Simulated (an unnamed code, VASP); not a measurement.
**Two plane-wave programs on GaN**

```
CELL_PARAMETERS angstrom
3.18258 0.00000 0.00000
-1.59129 2.75619 0.00000
0.00000 0.00000 5.18543
ATOMIC_POSITIONS crystal
Ga 0.33333 0.66667 0.99919
Ga 0.66667 0.33333 0.49919
N 0.33333 0.66667 0.37581
N 0.66667 0.33333 0.87581
```

Alike in both runs: task single point; functional HSE06; k mesh 6 × 6 × 4; no spin polarisation.

```csv
,VASP,unnamed code
version,VASP 6.6.1,unnamed code
potentials or method,"VASP PAW PBE potentials, release 64 (Ga_d, N)","scalar-relativistic, plane waves, PAW"
plane-wave cutoff (eV),520,420
occupations,"gaussian, width 0.01 eV",fixed
valence electrons in the cell,36,36
```

|  | VASP | unnamed code | unnamed code less VASP |
| --- | --- | --- | --- |
| gap on the k mesh at the Fermi level (eV) | 3.21 | 3.20 | -0.016 |
| least direct gap on the mesh (eV) | 3.21 | 3.20 | -0.016 |

Time and hardware:

|  | VASP | unnamed code |
| --- | --- | --- |
| wall time | not given | 52 s |
| run on | 2 cores (one MPI rank each) | 2 threads |
| processor | Intel Xeon Platinum 8259CL (Skylake/Cascade Lake) | Arm Neoverse V1 |
| launch command | `mpirun -np 2 vasp_std > vasp.out` | `dft run input.yaml --threads 2 --pin off --max-ram 5120MiB --backend cpu --events-out ev --progress --plain --runs-dir out` |

Each time is that of a single run on a host shared with other jobs, which can slow it. A time includes anything else that the run computed. The unnamed code was a development build. These times show the scale of the cost.
